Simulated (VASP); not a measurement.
Crystal: C.

```
C
1.0
     1.22805   -2.12706    0.00000
     1.22805    2.12706    0.00000
     0.00000    0.00000    7.17327
C
4
Direct
  0.08338 0.91662 0.75314
  0.58338 0.41662 0.24686
  0.91662 0.08338 0.24686
  0.41662 0.58338 0.75314
```

```yaml
Program: VASP 6.6.1
Task: relaxation of cell and atoms
Functional: LDA
Potentials_or_basis: VASP PAW LDA potentials, release 64 (C)
Cutoff: 600 eV
k_mesh: 11 × 11 × 4
Occupations: fermi-dirac, width 0.15 eV
Spin: no spin polarisation
```

At the start: pressure -3.6 GPa; volume 9.37 Å³/atom.

Task: Where does the relaxation end?

Result: Over 37 steps the energy falls by 5.3 meV/atom and the volume is 8.57 Å³/atom (-8.5 %); space group Fmmm (No. 69, to 0.1 Å) before and after.

The path:
```csv
step,energy change (eV),largest force (eV/Å),pressure (GPa),volume (Å³)
1,0.0000,0.0387,-3.62,37.48
2,0.0197,0.1857,7.36,36.34
3,-0.0048,0.0250,-0.40,37.12
4,-0.0048,0.0263,-0.34,37.11
5,-0.0060,0.0951,-0.23,36.96
6,-0.0065,0.3014,-0.02,36.71
7,-0.0067,0.3017,0.00,36.69
8,-0.0070,0.3027,0.02,36.65
9,-0.0078,0.3048,-0.01,36.56
10,-0.0092,0.3089,0.01,36.38
11,-0.0118,0.3170,0.04,36.03
12,-0.0159,0.3329,0.19,35.32
13,-0.0172,0.3609,0.59,33.91
14,-0.0180,0.3501,0.38,34.50
15,-0.0206,0.0710,0.09,34.42
16,-0.0206,0.0230,0.12,34.43
17,-0.0207,0.0162,0.03,34.43
18,-0.0207,0.0112,-0.09,34.44
19,-0.0207,0.0116,-0.05,34.43
20,-0.0207,0.0153,0.11,34.42
21,-0.0207,0.0145,0.11,34.42
22,-0.0208,0.0114,0.12,34.41
23,-0.0208,0.0108,0.14,34.41
24,-0.0208,0.0233,0.18,34.39
25,-0.0208,0.0569,0.27,34.36
26,-0.0208,0.0567,0.26,34.36
27,-0.0209,0.0555,0.26,34.36
28,-0.0209,0.0534,0.25,34.36
29,-0.0209,0.0493,0.23,34.35
30,-0.0210,0.0409,0.20,34.33
31,-0.0211,0.0242,0.13,34.29
32,-0.0211,0.0172,0.10,34.28
33,-0.0211,0.0179,0.12,34.28
34,-0.0211,0.0211,0.12,34.29
35,-0.0211,0.0196,0.11,34.28
36,-0.0211,0.0189,0.09,34.28
37,-0.0211,0.0077,0.08,34.29
```

Final structure:
```
C
1.0
     1.22302   -2.11775    0.00000
     1.22302    2.11775    0.00000
     0.00000    0.00000    6.61932
C
4
Cartesian
  1.2230 1.7651 4.9660
  1.2230 -0.3526 1.6534
  1.2230 -1.7651 1.6534
  1.2230 0.3526 4.9660
```

Run time: the LDA cell relaxation behind this (4 atoms in its input) took 4.8 min on one MPI rank of AMD EPYC 9R45 (Zen 5). Launch command: `mpirun -np 1 vasp_std > vasp.out`. The host was shared with other jobs, which can slow a run.
